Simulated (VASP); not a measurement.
# Cs2AgSbBrCl6 (a cell with a defect): single point with PBE

Cs2AgSbBrCl6 (a cell with a defect):

```xyz
11
Lattice="0.0506 5.6267 5.8200 5.6740 0.1414 5.7292 5.7961 5.6580 0.0193" Properties=species:S:1:pos:R:3 pbc="T T T"
Cs    3.1128    2.8113    2.8689
Cs    8.7941    8.5399    8.6572
Sb    5.7673    5.6636   -0.0564
Ag    5.6863    5.3251    6.0076
Cl    2.5385    5.5468    5.9581
Cl    5.6635    3.1661    5.4201
Cl    8.8214    5.6784    5.5057
Cl    5.7234    9.2047    7.9074
Cl    5.7707    5.3512    2.7091
Cl    5.6835    5.9340    9.0412
Br    5.8087    7.6134    3.5652
```

* Program: VASP 6.6.1
* Task: single point
* Functional: PBE
* Potentials or basis: VASP PAW PBE potentials, release 64 (Cs_sv, Sb, Ag, Cl, Br)
* Cutoff: 400 eV
* k mesh: 2 × 3 × 2
* Occupations: fermi-dirac, width 0.1 eV
* Spin: no spin polarisation

```json
{
 "Pressure": "6.5 GPa",
 "Largest force": "6.080 eV/Å",
 "Band gap on the k mesh": "zero (an odd number of electrons rules out a gap without spin polarisation)"
}
```

Forces on the atoms (eV/Å):
```
Cs  -1.741 -0.471  0.595
Cs  -1.695  0.588 -0.363
Sb  -0.412  0.331 -0.643
Ag   0.096  1.755  0.407
Cl   0.919  0.044 -0.007
Cl  -0.026 -1.596 -0.110
Cl  -0.523 -0.024  0.196
Cl   1.413 -5.317 -2.588
Cl   0.084  3.991  2.171
Cl   0.209  0.029 -1.127
Br   1.676  0.670  1.470
```

Stress tensor (GPa, compression positive):
```
 7.44  0.19 -0.08
 0.19  8.65  1.41
-0.08  1.41  3.36
```

Levels at points of the mesh, in eV from the Fermi level:
| k point | band 38 | band 39 | band 40 | band 41 | band 42 | band 43 | band 44 | band 45 |
| --- | --- | --- | --- | --- | --- | --- | --- | --- |
| (0.00, 0.00, 0.00) | -2.95 | -2.73 | -2.48 | -2.29 | 0.00 | 0.79 | 1.40 | 1.74 |
| (0.50, 0.00, 0.00) | -2.89 | -2.80 | -2.71 | -2.57 | -0.11 | 0.79 | 1.23 | 2.32 |
| (0.00, 0.00, 0.50) | -2.94 | -2.78 | -2.66 | -2.43 | 0.02 | 0.43 | 1.51 | 2.43 |
| (0.50, 0.00, 0.50) | -3.04 | -2.98 | -2.89 | -2.11 | 0.22 | 0.89 | 1.49 | 1.91 |

Run time: 4 min on 1 thread of Intel Xeon 8481C, with other jobs on the host, peak memory 0.46 GiB.

Caveat: the k points lie up to 0.47 Å⁻¹ apart, too coarse for converged energies and pressures of a metal; spin-orbit coupling is left out, which moves the levels of the heavy elements; an odd number of electrons without spin polarisation forces a metal; a magnetic or distorted state may lie lower.
